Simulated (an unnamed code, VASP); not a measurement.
# Two plane-wave programs on Ni

File INCAR:

```
SYSTEM = Ni
PREC = Accurate
ENCUT = 520
EDIFF = 1E-6
ISMEAR = -1
SIGMA = 0.05
LREAL = .False.
LASPH = .True.
NELM = 150
ALGO = Normal
ISIF = 2
LWAVE = .False.
LCHARG = .True.
ISPIN = 2
MAGMOM = 1
LORBIT = 11
LMAXMIX = 4
GGA = CA
LELF = .True.
LVHAR = .True.
NBANDS = 15
```

The input KPOINTS:

```
regular mesh
0
Gamma
  17 17 17
  0 0 0
```

Contents of POSCAR:

```
Ni
1.0
   -1.3791026167      1.3791026167      1.3837150000
    1.3791026167     -1.3791026167      1.3837150000
    1.3883273833      1.3883273833     -1.3837150000
Ni
1
Direct
    0.0000000000      0.0000000000      0.0000000000
```

Input for the unnamed code:

```yaml
crystal:
  lattice:
    - [-1.3791026166666667, 1.3791026166666667, 1.383715]
    - [1.3791026166666667, -1.3791026166666667, 1.383715]
    - [1.3883273833333334, 1.3883273833333334, -1.383715]
  atoms:
    - { symbol: Ni, position: [0.0, 0.0, 0.0], spin: 1.0 }
basis:
  ecutwfc: 470.0
kpoints:
  mp_grid:
    grid: [17, 17, 17]
hamiltonian:
  xc: lda
  pseudopotentials:
    kind: paw
magnetization:
  spin_polarized: true
scf:
  convergence:
    dr2_threshold: 1.0e-09
  occupations:
    method: fermi_dirac
    width: 0.05
output:
  stress: true
```

Alike in both runs: task single point; functional LDA; k mesh 17 × 17 × 17; occupations fermi-dirac, width 0.05 eV; collinear spin.

```csv
,VASP,unnamed code
version,VASP 6.6.1,unnamed code
potentials or method,"VASP PAW LDA potentials, release 64 (Ni), cutoff 520 eV","plane waves, PAW"
valence electrons in the cell,10,18
```

VASP gave:

| Property | Result |
| --- | --- |
| pressure (GPa) | -10.9 |
| traceless stress, the component that is largest in VASP (GPa) | -1.00 |
| net moment per atom (μB) | 0.41 |
| size of the moment on the site where the two differ most (μB) | 0.41 |

Problem. Which values does the unnamed code return?

Solution. Pressure (GPa): -10.7; traceless stress, the component that is largest in VASP (GPa): -1.01; net moment per atom (μB): 0.47; size of the moment on the site where the two differ most (μB): 0.49.

LDA's correlation is that of Perdew and Zunger in VASP and of Perdew and Wang (1992) in the unnamed code. Site moments also hang on the region over which each program counts them. VASP's potentials hold 10 valence electrons a cell and the unnamed code's 18, so a difference there can come from the potentials and not from the codes. The unnamed code's warnings: stress scf threshold loose.
